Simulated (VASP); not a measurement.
A run of VASP 6.6.1 is set up as follows.

The input INCAR:

```
PREC = Accurate ; ENCUT = 600
EDIFF = 1E-8 ; ISMEAR = -1
SIGMA = 0.05 ; LREAL = F
LASPH = T ; NELM = 60
ALGO = Normal ; ISIF = 3
LWAVE = F ; LCHARG = F
IBRION = 6 ; NFREE = 2
POTIM = 0.015 ; NSW = 1
```

The input KPOINTS:

```
regular mesh
0
Gamma
  9 9 9
```

The input POSCAR:

```
Pt
1.0
   -1.5842200000      1.5842200000      1.5842200000
    1.5842200000     -1.5842200000      1.5842200000
    1.5842200000      1.5842200000     -1.5842200000
Pt
1
Direct
    0.0000000000      0.0000000000      0.0000000000
```

Potentials or basis: VASP PAW LDA potentials, release 64 (Pt).

Command:

```sh
$ cat potpaw_LDA.64/Pt/POTCAR > POTCAR
$ mpirun -np 1 vasp_std > vasp.out
```

(1) What does it give for the elastic constants C11, C12, C44?

(2) Predict the Voigt bulk modulus.

Results:

(1) 95, 262, 146 GPa.

(2) 206 GPa.

Note on the elastic constants: the cell is under a tension of 15.8 GPa (a pressure of −15.8 GPa), the mean of the first three numbers on the first "in kB" line of OUTCAR. With IBRION = 6, VASP's tables follow a convention in which the nine constants of the upper-left block (C11, C12, …, C33) lack the cell's pressure, while stability, moduli and sound speeds follow from the slopes of stress against strain, which include it. So 15.8 GPa was taken from those nine, and the others, such as C44, are unchanged. That makes C11 95 GPa in place of 111, and the Voigt bulk modulus 206 GPa in place of 222.

Caveat: the cell is under stress, which shifts elastic constants; the elastic tensor has a negative eigenvalue, so either the cell is unstable as it stands or the mesh is too thin.

The LDA elastic-constant run behind this needed 7.2 min of wall time on one MPI rank of AMD EPYC 7R13. The host was shared with other jobs, which can slow a run.
